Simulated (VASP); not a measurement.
# P: single point with PBE

P:

```
P
1.0
     2.17188    0.00000    0.00000
    -1.08594    1.88090    0.00000
     0.00000    0.00000    3.55489
P
2
Cartesian
  0.0000 1.2539 0.8887
  1.0859 0.6270 2.6662
```

This isn't the form of P at room conditions, which is orthorhombic.

```yaml
Program: VASP 6.6.1
Task: single point
Functional: PBE
Potentials_or_basis: VASP PAW PBE potentials, release 64 (P)
Cutoff: 520 eV
k_mesh: 17 × 17 × 10
Occupations: fermi-dirac, width 0.05 eV
Spin: no spin polarisation
Dipole_correction: no
k_mesh_for_the_DOS: 26 × 26 × 15
Occupations_for_the_DOS: tetrahedron
Further_INCAR_settings: ALGO = Normal; EDIFF = 1e-06; NBANDS = 12
```

```yaml
Valence_electrons_inside_the_program's_atomic_spheres: P 2.65
```

Levels at points of the mesh, in eV from the Fermi level:
```csv
k point,band 3,band 4,band 5,band 6,band 7,band 8
"(0.00, 0.00, 0.00)",-14.48,9.86,9.86,10.61,10.61,12.27
"(0.50, 0.00, 0.00)",-6.70,-5.51,-5.02,-4.26,1.75,5.44
```

Run time: 42 s on 1 thread of Intel(R) Xeon(R) Platinum 8259CL CPU @ 2.50GHz (Skylake/Cascade Lake), with other jobs on the host, peak memory 0.19 GiB.
